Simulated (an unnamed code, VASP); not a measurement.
# Two plane-wave programs on TePtS

```
Pt S Te
1.0
     3.77339    0.00000    0.00000
    -1.88669    3.26785    0.00000
     0.00000    0.00000   30.10577
Pt S Te
1 1 1
Direct
  0.00000 0.00000 0.30152
  0.33333 0.66667 0.34150
  0.66667 0.33333 0.25382
```

Alike in both runs: task single point; functional r2SCAN; k mesh 6 × 6 × 1; no spin polarisation.

|  | VASP | unnamed code |
| --- | --- | --- |
| version | VASP 6.6.1 | unnamed code |
| potentials or method | VASP PAW PBE potentials, release 64 (Pt, S, Te) | plane waves, PAW |
| plane-wave cutoff (eV) | 520 | 500 |
| occupations | gaussian, width 0.01 eV | fixed |
| valence electrons in the cell | 22 | 40 |

```tsv
	VASP	unnamed code	unnamed code less VASP
gap on the k mesh at the Fermi level (eV)	1.10	1.10	-0.004
```

VASP's potentials were made for PBE, not for r2SCAN. VASP's potentials hold 22 valence electrons a cell and the unnamed code's 40, so a difference there can come from the potentials and not from the codes.

Neither program's run includes spin-orbit coupling.

Time and hardware:

|  | VASP | unnamed code |
| --- | --- | --- |
| wall time | not given | 64 s |
| run on | 1 core | 2 threads |
| processor | Intel Xeon 8259CL | AMD EPYC 7R13 (Zen 3) |
| launch command | `mpirun -np 1 vasp_std > vasp.out` | `dft run input.yaml --threads 2 --pin off --max-ram 29491MiB --backend cpu --events-out ev --progress --plain --runs-dir out` |

Each time is that of a single run on a shared host, so it is rough. A time includes anything else that the run computed. The unnamed code was a development build. These times show the scale of the cost.
